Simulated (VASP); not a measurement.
# La36HO54 (a cell with a defect) in VASP: further runs

La36HO54 (a cell with a defect) is run at these levels: PBE; tasks: single point.

Program: VASP 6.6.1. These are calculated values, not measurements. Logs are shortened: lines on timing, memory, paths and dates and some standing lists are left out, and cuts for length are marked.

### Step 1. The cell of the first run

The cell holds a defect, 91 atoms: a = 11.822 Å, b = 11.822 Å, c = 12.376 Å, α = 90.00°, β = 90.00°, γ = 120.00°.

### Step 2. Single point, PBE

The input, INCAR:

```
PREC = Accurate
ENCUT = 520
EDIFF = 1E-6
ISMEAR = -1
SIGMA = 0.01
LREAL = Auto
LASPH = True
NELM = 80
ALGO = Normal
ISIF = 2
LWAVE = False
LCHARG = False
GGA = PE
NBANDS = 412
NELECT = 722.0
```

The input, KPOINTS:

```
Automatic mesh
0
Gamma
  1 1 1
```

The input, POSCAR:

```
La36HO54
1.0
   11.8217180600     -0.0000000900      0.0000000000
   -5.9108589500     10.2379082000      0.0000000000
    0.0000000000      0.0000000000     12.3757188400
La O H
36 54 1
Direct
    0.2274054016      0.1137441358      0.3746745591
    0.1133235429      0.2260069113      0.1248890687
    0.2199363639      0.1134425116      0.8806129277
    0.1137131016      0.2196535627      0.6191159559
    0.2226726854      0.4435952083      0.3737792576
    0.1126978806      0.5582521252      0.1236982692
    0.2195744397      0.4409369504      0.8713490618
    0.1130285574      0.5595744656      0.6220984898
    0.2217293238      0.7787994251      0.3774776286
    0.1136567638      0.8895414798      0.1241188508
    0.2222290166      0.7780774026      0.8783322521
    0.1115720503      0.8923708663      0.6277501211
    0.5583389262      0.1127677674      0.3761765325
    0.4439787233      0.2201656819      0.1245933283
    0.5598662929      0.1123593832      0.8775904770
    0.4415389318      0.2196056065      0.6285967789
    0.5523817757      0.4395333462      0.3937971655
    0.4391146303      0.5511108255      0.1056010578
    0.5575241479      0.4457205477      0.8805259832
    0.4462746441      0.5568383628      0.6201016765
    0.5595348394      0.7882551682      0.3835605884
    0.4457032030      0.8865832612      0.1254077456
    0.5609196343      0.7815102357      0.8725405077
    0.4385372308      0.8878964200      0.6247944140
    0.8900452608      0.1135459566      0.3761141523
    0.7792569305      0.2214050005      0.1226403104
    0.8924764580      0.1109527511      0.8723240354
    0.7784308850      0.2216054321      0.6217071590
    0.8878050682      0.4455752084      0.3746743975
    0.7880535497      0.5590625506      0.1170290808
    0.8882174124      0.4379860605      0.8751827785
    0.7819074648      0.5605282796      0.6276647927
    0.8875473942      0.7734111232      0.3749497754
    0.7732972800      0.8865987946      0.1255194967
    0.8886304034      0.7830916163      0.8800465768
    0.7837174773      0.8879311958      0.6202765350
    0.2227660908      0.1110334258      0.1743891428
    0.1114362665      0.2222509682      0.3252057559
   -0.0016969349      0.0057618215     -0.0046612242
    0.2223596063      0.1087208440      0.6860498457
    0.1088836595      0.2219413346      0.8139851212
    0.0058934878     -0.0020145716      0.5049638797
    0.2248408224      0.4527561617      0.1803548569
    0.1108619912      0.5568228293      0.3223548508
    0.0019057794      0.3316889480     -0.0023127545
    0.2259761987      0.4462094142      0.6691557159
    0.1128093419      0.5565570524      0.8223696847
    0.0028493064      0.3376853877      0.4938342636
    0.2241136686      0.7793917336      0.1762095623
    0.1111534513      0.8898685974      0.3204809394
    0.0015863662      0.6647535675      0.0057718667
    0.2175032581      0.7805820157      0.6843930530
    0.1126190140      0.8910663030      0.8323716895
   -0.0068700155      0.6634700045      0.4968515429
    0.5574004572      0.1099254875      0.1775168803
    0.4537818535      0.2259950954      0.3179439555
    0.3386223074      0.0023846698      0.0062398800
    0.5570461817      0.1125834524      0.6777670137
    0.4465876048      0.2255741109      0.8314004328
    0.3330957409      0.0027603324      0.5018515757
    0.5648308763      0.4459504775      0.0874615054
    0.4471997184      0.5656954455      0.4172363696
    0.3024594912      0.3275195442     -0.0052915714
    0.5560253614      0.4460984569      0.6730101991
    0.4464072385      0.5553242839      0.8285678701
    0.3281571690      0.3017805951      0.5053401811
    0.5469249864      0.7593897989      0.1892522794
    0.4447694519      0.8903374461      0.3218642934
    0.3357884750      0.6665411427      0.0034667885
    0.5559573998      0.7767740142      0.6682125788
    0.4433993421      0.8880744838      0.8228587068
    0.3140565970      0.6890329441      0.5093612001
    0.8897235623      0.1103997084      0.1797080258
    0.7796858913      0.2239059997      0.3239261534
    0.6637413750     -0.0082271631      0.0031339594
    0.8912179494      0.1119986679      0.6677628271
    0.7807617941      0.2170421952      0.8157319288
    0.6648728630      0.0013537003      0.4941607901
    0.8905454354      0.4443355997      0.1781965176
    0.7610130699      0.5472771350      0.3113651861
    0.6881243140      0.3139526160     -0.0091496907
    0.8884833926      0.4427869435      0.6769151843
    0.7772034539      0.5553856275      0.8320391028
    0.6655427908      0.3353018989      0.4966338586
    0.8897378306      0.7788261942      0.1735071738
    0.7790287940      0.8892977835      0.3267572617
    0.6778721859      0.7026271305     -0.0079549319
    0.8947967708      0.7799562102      0.6865778150
    0.7803381158      0.8939611385      0.8137816583
    0.7045533270      0.6776694934      0.5085044418
    0.4063885477      0.4110390477      0.2528998954
```

Potentials or basis: VASP PAW PBE potentials, release 64 (La, O, H).

Run with:

```
cat potpaw_PBE.64/La/POTCAR potpaw_PBE.64/O/POTCAR potpaw_PBE.64/H/POTCAR > POTCAR
mpirun -np 1 vasp_gam > vasp.out
```

OUTCAR:

```text
PREC = Accurate
   ENCUT = 520
   EDIFF = 1E-6
   ISMEAR = -1
   LREAL = Auto
   LASPH = True
   NELM = 80
   ISIF = 2
   GGA = PE
   NELECT = 722.0

 ion  position               nearest neighbor table
   1  0.227  0.114  0.375-  38 2.38  50 2.39  56 2.42  37 2.48  66 2.52  60 2.72  42 2.78
   2  0.113  0.226  0.125-  37 2.38  73 2.39  43 2.42  38 2.48  63 2.52  45 2.72  39 2.77
   3  0.220  0.113  0.881-  53 2.35  41 2.39  59 2.40  40 2.41  63 2.62  39 2.68  57 2.82
   4  0.114  0.220  0.619-  76 2.36  40 2.40  46 2.40  41 2.41  66 2.63  42 2.67  48 2.81
   5  0.223  0.444  0.374-  38 2.34  62 2.36  44 2.39  43 2.40  48 2.70
   6  0.113  0.558  0.124-  43 2.34  49 2.36  79 2.37  44 2.46  51 2.66  69 2.73  45 2.80
   7  0.220  0.441  0.871-  41 2.35  47 2.36  65 2.38  46 2.50  63 2.53  45 2.72  18 3.67
   8  0.113  0.560  0.622-  46 2.39  52 2.39  82 2.40  47 2.48  72 2.51  54 2.77  48 2.77
   9  0.222  0.779  0.377-  44 2.37  50 2.38  68 2.38  72 2.48  49 2.49  60 2.76  54 2.77
  10  0.114  0.890  0.124-  49 2.35  37 2.35  85 2.37  50 2.43  57 2.73  51 2.73
  11  0.222  0.778  0.878-  53 2.35  71 2.37  47 2.37  52 2.40  51 2.76  69 2.78  57 2.79
  12  0.112  0.892  0.628-  40 2.33  88 2.34  52 2.34  53 2.53  42 2.64  60 2.75
  13  0.558  0.113  0.376-  56 2.34  74 2.36  68 2.37  55 2.46  78 2.67  84 2.72  60 2.78
  14  0.444  0.220  0.125-  37 2.35  61 2.36  55 2.38  56 2.39  57 2.67
  15  0.560  0.112  0.878-  59 2.39  77 2.39  71 2.39  58 2.47  81 2.52  57 2.77  75 2.78
  16  0.442  0.220  0.629-  40 2.35  58 2.36  64 2.38  59 2.51  66 2.52  60 2.72  84 2.82  17 3.68

  17  0.552  0.440  0.394-  80 2.37  56 2.38  62 2.39  84 2.56  66 2.70  20 3.62  16 3.68
  18  0.439  0.551  0.106-  67 2.37  61 2.38  43 2.38  69 2.57  63 2.69  19 3.61   7 3.67
  19  0.558  0.446  0.881-  83 2.33  59 2.33  65 2.35  61 2.56  64 2.57  18 3.61
  20  0.446  0.557  0.620-  70 2.33  46 2.34  64 2.35  62 2.51  65 2.58  17 3.62
  21  0.560  0.788  0.384-  62 2.32  68 2.35  86 2.36  67 2.42  78 2.58
  22  0.446  0.887  0.125-  49 2.35  55 2.38  68 2.43  67 2.47  75 2.70  69 2.71  57 2.72
  23  0.561  0.782  0.873-  89 2.36  71 2.38  65 2.38  87 2.50  70 2.53  75 2.69  69 2.82
  24  0.439  0.888  0.625-  52 2.38  58 2.39  70 2.40  71 2.45  72 2.50  60 2.72  78 2.83
  25  0.890  0.114  0.376-  74 2.35  38 2.35  86 2.38  73 2.43  48 2.72  78 2.73
  26  0.779  0.221  0.123-  55 2.37  73 2.37  79 2.38  81 2.49  74 2.49  45 2.75  75 2.78
  27  0.892  0.111  0.872-  41 2.33  89 2.34  77 2.34  76 2.53  39 2.64  45 2.74
  28  0.778  0.222  0.622-  76 2.35  82 2.37  58 2.37  77 2.40  78 2.75  84 2.79  48 2.79
  29  0.888  0.446  0.375-  74 2.35  44 2.37  79 2.43  80 2.47  54 2.70  48 2.72  84 2.73
  30  0.788  0.559  0.117-  61 2.31  79 2.35  85 2.36  80 2.42  51 2.58
  31  0.888  0.438  0.875-  77 2.38  47 2.39  83 2.40  82 2.45  81 2.52  45 2.72
  32  0.782  0.561  0.628-  88 2.36  82 2.38  64 2.38  90 2.49  83 2.53  54 2.70  84 2.82
[... 43 lines left out ...]
  76  0.891  0.112  0.668-  28 2.35   4 2.36  36 2.37  27 2.53
  77  0.781  0.217  0.816-  27 2.34  31 2.38  15 2.39  28 2.40
  78  0.665  0.001  0.494-  21 2.58  13 2.67  25 2.73  28 2.75  24 2.83
  79  0.891  0.444  0.178-  30 2.35   6 2.37  26 2.38  29 2.43
  80  0.761  0.547  0.311-  17 2.37  30 2.42  33 2.45  29 2.47
  81  0.688  0.314  0.991-  26 2.49  31 2.52  15 2.52
  82  0.888  0.443  0.677-  28 2.37  32 2.38   8 2.40  31 2.45
[... 318 lines left out ...]
   IMIX   =      4    mixing-type and parameters
     AMIX     =   0.40;   BMIX     =  1.00
     AMIX_MAG =   1.60;   BMIX_MAG =  1.00
  volume/ion in A,a.u.               =      16.46       111.08
  Fermi-wavevector in a.u.,A,eV,Ry     =   1.283610  2.425671 22.417708  1.647655
  Thomas-Fermi vector in A             =   2.415853
   LORBIT       =      0    0 simple, 1 ext, 2 COOP (PROOUT), +10 PAW based schemes
   GGA     = PE    functional components
   LHFCALC =     F    Hartree Fock is set to
   AEXX    =    0.0000 exact exchange contribution
   IVDW    =     0    specifies the selected vdW correction
   LEPSILON=     F    determine dielectric tensor
   LRPA    =     F    only Hartree local field effects (RPA)
 non-spin polarized calculation
  energy-cutoff  :      520.00
  volume of cell :     1497.83
 maximum number of plane-waves:     20145
 NGX is ok and might be reduce to    90

 number of electron     722.0000012 magnetization

 Free energy of the ion-electron system (eV)
  ---------------------------------------------------
  ext. energy  EPLUGINS =         0.00000000
  ---------------------------------------------------
  free energy    TOTEN  =      -746.71827875 eV

  energy without entropy =     -746.71827875  energy(sigma->0) =     -746.71827875

 E-fermi :   6.5825     XC(G=0): -10.4009

 val. band max:        6.2742938769   @ k =   0.0000   0.0000   0.0000
 cond. band min:       9.5841080595   @ k =   0.0000   0.0000   0.0000
 fundamental gap:      3.3098141825
 Fermi energy:         6.5825070140

 k-point     1 :       0.0000    0.0000    0.0000
  band No.  band energies     occupation
      1     -24.0623      2.00000
      2     -23.9900      2.00000
      3     -23.9683      2.00000
      4     -23.9584      2.00000
      5     -23.9463      2.00000
      6     -23.9350      2.00000
[... 365 lines left out ...]
    372      10.0990      0.00000
    373      10.1353      0.00000
 [bands above 373 left out]

------------------------ aborting loop because EDIFF is reached ----------------------------------------

  FORCE on cell =-STRESS in cart. coord.  units (eV):
  Direction    XX          YY          ZZ          XY          YZ          ZX
  --------------------------------------------------------------------------------------
  -------------------------------------------------------------------------------------
  Total       18.4699874     15.7139435     19.4250250     -2.1838044      0.5764347     -0.4524684
  in kB       19.7567235     16.8086761     20.7782950     -2.3359421      0.6165928     -0.4839902
  external PRESSURE =      19.1145649 kB  Pullay stress =       0.0000000 kB

 VOLUME and BASIS-vectors are now :
 -----------------------------------------------------------------------------
  energy-cutoff  :      520.00
  volume of cell :     1497.83
      direct lattice vectors                 reciprocal lattice vectors
    11.821718060 -0.000000090  0.000000000     0.084590074  0.048838101  0.000000000
    -5.910858950 10.237908200  0.000000000     0.000000001  0.097676203  0.000000000
     0.000000000  0.000000000 12.375718840     0.000000000  0.000000000  0.080803387

 POSITION                                       TOTAL-FORCE (eV/Angst)
 -----------------------------------------------------------------------------------
      2.01600      1.16450      4.63687         0.000182     -0.006490     -0.021167
      0.00378      2.31384      1.54559        -0.005424      0.007011      0.010688
      1.92948      1.16141     10.89822        -0.009027      0.015510     -0.011893
      0.04594      2.24879      7.66200         0.009418      0.002712      0.022824
      0.01034      4.54149      4.62579        -0.003014      0.006258     -0.018100
     -1.96747      5.71533      1.53086         0.000858      0.015654      0.010797
[... 83 lines left out ...]
      4.32342      6.93792      6.29311         0.001005      0.008922      0.008010
      2.37462      4.20818      3.12982        -0.093982     -0.176872      0.001884
 -----------------------------------------------------------------------------------
    total drift:                                0.020169     -0.006650     -0.003220

  FREE ENERGIE OF THE ION-ELECTRON SYSTEM (eV)
  ---------------------------------------------------
  free  energy   TOTEN  =      -746.7182787517 eV

  energy  without entropy=     -746.7182787517  energy(sigma->0) =     -746.71827875
```

Wall time 49 min (1 thread of AMD EPYC 7R13 (Zen 3), shared host); peak memory 1.5 GiB.

Results:

```
Free energy   : -746.7183 eV
Largest force : 0.200 eV/Å
```

Forces on the atoms (eV/Å):
```
La   0.000 -0.006 -0.021
La  -0.005  0.007  0.011
La  -0.009  0.016 -0.012
La   0.009  0.003  0.023
La  -0.003  0.006 -0.018
La   0.001  0.016  0.011
La   0.002  0.007 -0.012
La   0.007  0.004  0.012
La   0.015  0.000 -0.013
La  -0.002  0.008  0.004
La  -0.011  0.001 -0.021
La   0.011 -0.003  0.016
La   0.020 -0.004 -0.016
La  -0.005  0.013  0.021
La  -0.007  0.009 -0.007
La   0.018  0.000  0.023
La  -0.050  0.016 -0.023
La   0.014 -0.018  0.026
La  -0.003  0.008  0.006
La   0.000  0.006  0.007
La  -0.007  0.021 -0.007
La  -0.007 -0.002  0.012
La   0.002 -0.001 -0.009
La  -0.002 -0.007  0.013
La   0.007 -0.002 -0.014
La  -0.007  0.007  0.009
La   0.002  0.006 -0.008
La   0.005 -0.005  0.018
La   0.012 -0.008 -0.011
La   0.017  0.007  0.005
La  -0.005 -0.003 -0.013
La   0.012 -0.007  0.020
La  -0.001  0.003 -0.018
La  -0.007 -0.004  0.010
La  -0.014  0.007 -0.011
La   0.012  0.000  0.017
O    0.004  0.002  0.002
O    0.007  0.001 -0.001
O    0.003  0.003  0.003
O    0.003  0.006 -0.012
O    0.006  0.006  0.007
O    0.007  0.005 -0.002
O   -0.017 -0.006 -0.015
O    0.005  0.004 -0.005
O   -0.009 -0.005  0.004
O    0.005  0.011 -0.010
O    0.008 -0.001 -0.002
O    0.007  0.001 -0.001
O    0.005  0.000 -0.007
O   -0.008  0.007  0.007
O   -0.006  0.004  0.004
O   -0.010  0.004  0.003
O    0.010  0.001  0.008
O   -0.010 -0.001 -0.012
O    0.009  0.008  0.001
O    0.008 -0.025  0.017
O    0.002  0.004  0.002
O   -0.011  0.008  0.001
O    0.009  0.010 -0.001
O   -0.009 -0.001 -0.001
O   -0.009  0.013  0.018
O    0.032 -0.009 -0.038
O    0.010 -0.004  0.002
O   -0.005  0.003  0.000
O    0.001 -0.001 -0.007
O   -0.003  0.012 -0.004
O    0.012 -0.009  0.009
O    0.006 -0.007 -0.006
O    0.001  0.002 -0.006
O   -0.005 -0.010 -0.002
O    0.009 -0.001  0.003
O    0.006  0.003  0.005
O    0.001 -0.001 -0.006
O   -0.004  0.010  0.011
O    0.000 -0.003  0.008
O   -0.004  0.008 -0.007
O    0.004 -0.004 -0.001
O    0.007  0.000  0.000
O   -0.008 -0.001  0.004
O   -0.011  0.005 -0.008
O    0.008  0.003 -0.003
O   -0.008  0.008  0.000
O   -0.007 -0.007 -0.001
O    0.004  0.002  0.001
O    0.004 -0.002 -0.001
O   -0.001  0.007  0.006
O    0.008  0.008 -0.008
O    0.003 -0.004 -0.007
O    0.002 -0.002  0.006
O    0.001  0.009  0.008
H   -0.094 -0.177  0.002
```

Levels at points of the mesh, in eV from the Fermi level:
| k point | band 359 | band 360 | band 361 | band 362 | band 363 | band 364 |
| --- | --- | --- | --- | --- | --- | --- |
| (0.00, 0.00, 0.00) | -0.73 | -0.71 | -0.31 | 3.00 | 3.06 | 3.12 |

Caveat: the k points lie up to 0.61 Å⁻¹ apart; the cell carries a net charge on a neutralising background, which shifts energy and pressure; the cell is charged against a uniform background, so pressure and absolute levels hang on convention; spin-orbit coupling is left out, which moves the levels of the heavy elements.

[end of part 1 of 2]
